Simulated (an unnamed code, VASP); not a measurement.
One calculation of Ga, two programs

```
Ga
1.0
     2.21602   -3.79899    0.00000
     2.21602    3.79899    0.00000
     0.00000    0.00000    4.55550
Ga
4
Direct
  0.65570 0.34430 0.41540
  0.84430 0.15570 0.91540
  0.34430 0.65570 0.58460
  0.15570 0.84430 0.08460
```

Alike in both runs: task single point; functional LDA; k mesh 6 × 6 × 4; occupations gaussian, width 0.1 eV; no spin polarisation.

|  | VASP | unnamed code |
| --- | --- | --- |
| version | VASP 6.6.1 | unnamed code |
| potentials or method | VASP PAW LDA potentials, release 64 (Ga_d) | scalar-relativistic, plane waves, PAW |
| plane-wave cutoff (eV) | 520 | 420 |
| valence electrons in the cell | 52 | 52 |

```tsv
	VASP	unnamed code	unnamed code less VASP
gap on the k mesh at the Fermi level (eV)	none	none	-
pressure (GPa)	-2.6	-2.7	-0.10
traceless stress, the component that is largest in VASP (GPa)	0.76	0.79	+0.035
rms of the force components (eV/Å)	0.025	0.026	+0.0006
```

The unnamed code warns that its potentials were made for another functional, while VASP's fit it. LDA's correlation is that of Perdew and Zunger in VASP and of Perdew and Wang (1992) in the unnamed code. Atom by atom the forces differ by 0.001 eV/Å (rms over components). A gap of «none» marks a metal or a gap that the smearing closes.

Time and hardware:

|  | VASP | unnamed code |
| --- | --- | --- |
| wall time | not given | 2.9 s |
| run on | 1 core | 5 threads |
| processor | Intel Xeon 6975P-C (Granite Rapids) | Intel Xeon at 2.3 GHz |
| launch command | `mpirun -np 1 vasp_std > vasp.out` | `dft run input.yaml --threads 5 --pin off --max-ram 6144MiB --backend cpu --events-out ev --progress --plain --runs-dir out` |

Each time is that of a single run on a shared host, so it is rough. A time includes anything else that the run computed. The unnamed code was a development build. These times show the scale of the cost.
